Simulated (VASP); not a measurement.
# Nb3H in VASP: notebook

Runs on Nb3H. Level: LDA. Tasks: single point.

Program: VASP 6.6.1. These are calculated values, not measurements. Logs are shortened: lines on timing, memory, paths and dates and some standing lists are left out, and cuts for length are marked.

**1. The cell of the first run**

The cell holds a slab with vacuum, 4 atoms: a = 2.927 Å, b = 2.927 Å, c = 21.196 Å, α = 90.00°, β = 90.00°, γ = 90.00°.

**2. Single point, LDA, collinear spin**

INCAR

```
SYSTEM = Nb3H
ALGO = Normal
DIPOL = 0.5 0.5 0.337
EDIFF = 1E-6
ENCUT = 520
IDIPOL = 3
ISIF = 2
ISMEAR = 0
ISPIN = 2
LASPH = .True.
LCHARG = .False.
LDIPOL = .True.
LMAXMIX = 4
LORBIT = 11
LREAL = .False.
LWAVE = .False.
MAGMOM = 0 0 0 1
NBANDS = 32
NELM = 150
PREC = Accurate
SIGMA = 0.1
```

KPOINTS

```
k-points
0
Gamma
  9 9 1
  0 0 0
```

POSCAR

```
Nb3H
1.0
    2.9270177637      0.0000000000      0.0000000000
    0.0000000000      2.9270177637      0.0000000000
    0.0000000000      0.0000000000     21.1957939222
Nb H
3 1
Direct
    0.5000000000      0.5000000000      0.1887166867
    0.0000000000      0.0000000000      0.2876907936
    0.5000000000      0.5000000000      0.3866707684
    0.5000000000      0.8333333333      0.4862188206
```

Potentials or basis: VASP PAW LDA potentials, release 64 (Nb_sv, H).

The run is started by

```sh
> cat potpaw_LDA.64/Nb_sv/POTCAR potpaw_LDA.64/H/POTCAR > POTCAR
> mpirun -np 1 vasp_std > vasp.out
```

OUTCAR:

```text
SYSTEM = Nb3H
   EDIFF = 1E-6
   ENCUT = 520
   ISIF = 2
   ISMEAR = 0
   ISPIN = 2
   LASPH = .True.
   LORBIT = 11
   LREAL = .False.
   NELM = 150
   PREC = Accurate

 ion  position               nearest neighbor table
   1  0.500  0.500  0.189-   2 2.95   2 2.95   2 2.95   2 2.95
   2  0.000  0.000  0.288-   1 2.95   1 2.95   1 2.95   1 2.95   3 2.95   3 2.95   3 2.95   3 2.95

   3  0.500  0.500  0.387-   2 2.95   2 2.95   2 2.95   2 2.95
   4  0.500  0.833  0.486-

  LATTYP: Found a simple tetragonal cell.
 ALAT       =     2.9270177637
 C/A-ratio  =     7.2414298899

  Lattice vectors:

 A1 = (   2.9270177637,   0.0000000000,   0.0000000000)
 A2 = (   0.0000000000,   2.9270177637,   0.0000000000)
 A3 = (   0.0000000000,   0.0000000000,  21.1957939222)

Analysis of symmetry for initial positions (statically):
=====================================================================
 Subroutine PRICEL returns:
 Original cell was already a primitive cell.

 Routine SETGRP: Setting up the symmetry group for a
 simple tetragonal supercell.

 Subroutine GETGRP returns: Found  2 space group operations
 (whereof  2 operations were pure point group operations)
 out of a pool of 16 trial point group operations.

The static configuration has the point symmetry C_1h.

Analysis of symmetry for dynamics (positions and initial velocities):
=====================================================================
 Subroutine PRICEL returns:
 Original cell was already a primitive cell.

 Routine SETGRP: Setting up the symmetry group for a
 simple tetragonal supercell.

 Subroutine GETGRP returns: Found  2 space group operations
 (whereof  2 operations were pure point group operations)
 out of a pool of 16 trial point group operations.

The dynamic configuration has the point symmetry C_1h.

Analysis of structural, dynamic, and magnetic symmetry:
=====================================================================
 Subroutine PRICEL returns:
 Original cell was already a primitive cell.

 Routine SETGRP: Setting up the symmetry group for a
 simple tetragonal supercell.

 Subroutine GETGRP returns: Found  2 space group operations
 (whereof  2 operations were pure point group operations)
 out of a pool of 16 trial point group operations.

The overall configuration has the point symmetry C_1h.

 Subroutine INISYM returns: Found  2 space group operations
 (whereof  2 operations are pure point group operations),
[... 132 lines left out ...]
  energy-cutoff  :      520.00
  volume of cell :      181.59
 maximum number of plane-waves:      4927
 NGX is ok and might be reduce to    24

 dipolmoment           0.000000      0.000000     -0.168158 electrons x Angstroem

 number of electron      39.9999999 magnetization       0.0002145

 dipolmoment           0.000000      0.000000      0.075953 electrons x Angstroem

 Free energy of the ion-electron system (eV)
  ---------------------------------------------------
  ext. energy  EPLUGINS =         0.00000000
  ---------------------------------------------------
  free energy    TOTEN  =       -33.06318896 eV

  energy without entropy =      -33.04208046  energy(sigma->0) =      -33.05263471

 E-fermi :  -0.2419     XC(G=0):  -5.1553

 val. band max:       -0.2750673652   @ k =   0.4444   0.3333   0.0000
 cond. band min:      -0.2394385818   @ k =  -0.3333   0.4444   0.0000
 fundamental gap:      0.0356287834
 Fermi energy:        -0.2419449710

 spin component 1

 k-point     1 :       0.0000    0.0000    0.0000
  band No.  band energies     occupation
      1     -54.9701      1.00000
      2     -54.8377      1.00000
      3     -54.6149      1.00000
      4     -31.4674      1.00000
      5     -31.1333      1.00000
      6     -30.7972      1.00000
[... 829 lines left out ...]
     31       7.2162      0.00000
     32       7.7226      0.00000

 [... further k-points ...]

 spin component 2

 k-point     1 :       0.0000    0.0000    0.0000
  band No.  band energies     occupation
      1     -54.9701      1.00000
      2     -54.8377      1.00000
      3     -54.6149      1.00000
      4     -31.4674      1.00000
      5     -31.1333      1.00000
      6     -30.7972      1.00000
[... 829 lines left out ...]
     31       7.2163      0.00000
     32       7.7227      0.00000

 [... further k-points ...]

------------------------ aborting loop because EDIFF is reached ----------------------------------------

 vacuum level on the upper side and lower side of the slab       (xc-potential included)         0.774        -0.909

  FORCE on cell =-STRESS in cart. coord.  units (eV):
  Direction    XX          YY          ZZ          XY          YZ          ZX
  --------------------------------------------------------------------------------------
  -------------------------------------------------------------------------------------
  Total       -7.0132868     -7.9734653     -3.9849045      0.0000000      0.3357345      0.0000000
  in kB      -61.8773604    -70.3488964    -35.1583186      0.0000000      2.9621438      0.0000000
  external PRESSURE =     -55.7948585 kB  Pullay stress =       0.0000000 kB

 VOLUME and BASIS-vectors are now :
 -----------------------------------------------------------------------------
  energy-cutoff  :      520.00
  volume of cell :      181.59
      direct lattice vectors                 reciprocal lattice vectors
     2.927017764  0.000000000  0.000000000     0.341644664  0.000000000  0.000000000
     0.000000000  2.927017764  0.000000000     0.000000000  0.341644664  0.000000000
     0.000000000  0.000000000 21.195793922     0.000000000  0.000000000  0.047179172

 POSITION                                       TOTAL-FORCE (eV/Angst)
 -----------------------------------------------------------------------------------
      1.46351      1.46351      4.00000         0.000000     -0.000840      0.277441
      0.00000      0.00000      6.09783         0.000000     -0.133818     -0.646170
      1.46351      1.46351      8.19579         0.000000      0.110222      2.328237
      1.46351      2.43918     10.30579         0.000000      0.024436     -1.959508
 -----------------------------------------------------------------------------------
    total drift:                                0.000000     -0.000001     -0.000300

  FREE ENERGIE OF THE ION-ELECTRON SYSTEM (eV)
  ---------------------------------------------------
  free  energy   TOTEN  =       -33.0631889576 eV

  energy  without entropy=      -33.0420804559  energy(sigma->0) =      -33.05263471

 vacuum level on the upper side and lower side of the slab         5.988         4.256

 total charge

# of ion       s       p       d       tot
------------------------------------------
    1        2.221   5.949   2.493  10.663
    2        2.233   6.024   2.421  10.678
    3        2.215   5.972   2.403  10.590
    4        0.393   0.002   0.000   0.396
--------------------------------------------------
tot          7.062  17.947   7.317  32.326

 magnetization (x)

# of ion       s       p       d       tot
------------------------------------------
    1       -0.000   0.000   0.000   0.000
    2       -0.000   0.000  -0.000  -0.000
    3       -0.000  -0.000  -0.000  -0.000
    4       -0.000  -0.000   0.000  -0.000
--------------------------------------------------
tot         -0.000   0.000  -0.000  -0.000
```

OSZICAR:

```text
N       E                     dE             d eps       ncg     rms          rms(c)
DAV:   1     0.418361018917E+03    0.41836E+03   -0.21110E+04  3832   0.109E+03
DAV:   2     0.717080914303E+01   -0.41119E+03   -0.39643E+03  4456   0.481E+02
DAV:   3    -0.321989559263E+02   -0.39370E+02   -0.38614E+02  5824   0.992E+01
[... 20 lines left out ...]
DAV:  24    -0.330631776712E+02   -0.52380E-05   -0.22041E-06  3368   0.635E-03    0.257E-03
DAV:  25    -0.330631821316E+02   -0.44604E-05   -0.12193E-06  3120   0.476E-03    0.223E-03
DAV:  26    -0.330631849179E+02   -0.27863E-05   -0.82778E-07  3120   0.346E-03    0.195E-03
DAV:  27    -0.330631871044E+02   -0.21866E-05   -0.26922E-07  2928   0.311E-03    0.147E-03
DAV:  28    -0.330631885372E+02   -0.14328E-05   -0.22148E-07  2648   0.270E-03    0.905E-04
DAV:  29    -0.330631889576E+02   -0.42037E-06   -0.15506E-07  2760   0.221E-03
   1 F= -.33063189E+02 E0= -.33052635E+02  d E =-.211085E-01  mag=     0.0002
```

Run time: 7.9 min. Hardware: 1 thread of Intel Xeon Platinum 8488C (Sapphire Rapids), shared host; peak memory 0.37 GiB.

Results:

- Free energy: -33.0632 eV
- Largest force: 2.331 eV/Å
- Band gap on the k mesh: zero (filled and empty bands overlap)
- Net moment: 0.00 μB per cell
- Valence electrons inside the program's atomic spheres: Nb 10.66, 10.68, 10.59; H 0.40

Forces on the atoms (eV/Å):
```
Nb   0.000 -0.001  0.277
Nb   0.000 -0.134 -0.646
Nb   0.000  0.110  2.328
H    0.000  0.024 -1.960
```

**3. Single point, LDA, collinear spin**

INCAR

```
  ALGO = Normal
  DIPOL = 0.5 0.5 0.348
  EDIFF = 1E-6
  ENCUT = 520
  IDIPOL = 3
  ISIF = 2
  ISMEAR = 0
  ISPIN = 2
  LASPH = True
  LCHARG = False
  LDIPOL = True
  LMAXMIX = 4
  LORBIT = 11
  LREAL = False
  LWAVE = False
  MAGMOM = 0 0 0 1
  NBANDS = 32
  NELM = 150
  PREC = Accurate
  SIGMA = 0.1
```

KPOINTS

```
k-points
0
Gamma
  9 9 1
```

POSCAR: that of step 2 with these lines changed.

```diff
@@ -11,2 +11,2 @@
     0.5000000000      0.5000000000      0.3866707684
-    0.5000000000      0.8333333333      0.4862188206
+    0.5000000000      0.8333333333      0.5286800751
```

Potentials or basis: VASP PAW LDA potentials, release 64 (Nb_sv, H).

The run is started by

```sh
> cat potpaw_LDA.64/Nb_sv/POTCAR potpaw_LDA.64/H/POTCAR > POTCAR
> mpirun -np 1 vasp_std > vasp.out
```

Wall time 7.1 min (1 thread of Intel Xeon Platinum 8488C (Sapphire Rapids), shared host); peak memory 0.38 GiB.

It converged, with:

```yaml
Free_energy: -31.5912 eV
Largest_force: 1.168 eV/Å
Net_moment: 0.31 μB per cell
Site_moments: Nb -0.04, -0.02 (each value once); H +0.20 μB
Valence_electrons_inside_the_program's_atomic_spheres: Nb 10.66, 10.67, 10.63; H 0.34
```

Forces in eV/Å, atoms in the order of the input:
```
Nb   0.000 -0.002  0.199
Nb   0.000 -0.033 -0.366
Nb   0.000  0.061  1.167
H    0.000 -0.026 -1.000
```

Levels at points of the mesh, in eV from the Fermi level:
Spin up:
| k point | band 17 | band 18 | band 19 | band 20 | band 21 | band 22 | band 23 | band 24 |
| --- | --- | --- | --- | --- | --- | --- | --- | --- |
| (0.00, 0.00, 0.00) | -2.78 | -2.09 | -0.79 | -0.32 | 0.57 | 0.57 | 0.98 | 1.73 |
Spin down:
```csv
k point,band 18,band 19,band 20,band 21,band 22,band 23
"(0.00, 0.00, 0.00)",-1.77,-0.83,-0.35,0.55,0.55,1.21
```

Caveat: a moment this small can come from the mesh or the smearing.

The gap in the log of VASP goes by the Fermi energy; the results here count the filled bands.